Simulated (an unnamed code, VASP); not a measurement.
Cs3Ru: VASP beside the unnamed code

```
Cs Ru
1.0
     5.65673    0.00000    0.00000
     0.00000    5.65673    0.00000
     0.00000    0.00000    5.65673
Cs Ru
3 1
Direct
  0.00000 0.50000 0.50000
  0.50000 0.00000 0.50000
  0.50000 0.50000 0.00000
  0.00000 0.00000 0.00000
```

Alike in both runs: task relaxation of cell and atoms; functional PBE; k mesh 8 × 8 × 8; occupations gaussian, width 0.1 eV; no spin polarisation.

|  | VASP | unnamed code |
| --- | --- | --- |
| version | VASP 6.6.1 | unnamed code |
| potentials or method | VASP PAW PBE potentials, release 64 (Cs_sv, Ru_pv) | scalar-relativistic, plane waves, PAW |
| plane-wave cutoff (eV) | 600 | 420 |
| valence electrons in the cell | 41 | 43 |

|  | VASP | unnamed code | unnamed code less VASP |
| --- | --- | --- | --- |
| gap on the k mesh at the Fermi level, each at its own relaxed structure (eV) | none | none | - |
| relaxed volume (Å³/atom) | 45.67 | 45.25 | -0.415 |
| relaxed length of the cell vector where the two differ most in proportion (Å) | 5.674 | 5.657 | -0.0172 |

A gap of «none» marks a metal or a gap that the smearing closes. VASP's potentials hold 41 valence electrons a cell and the unnamed code's 43, so a difference there can come from the potentials and not from the codes.

Spin-orbit coupling is off throughout.

Run times:

- unnamed code: 26 s of wall time on 1 thread of an Arm Neoverse V1, started by `dft run input.yaml --threads 1 --pin off --max-ram 2560MiB --backend cpu --events-out ev --progress --plain --runs-dir out`.

Each time is that of a single run on a shared host, so it is rough. The unnamed code's time covers its whole relaxation, of 2 steps. The unnamed code was a development build. These times show the scale of the cost.
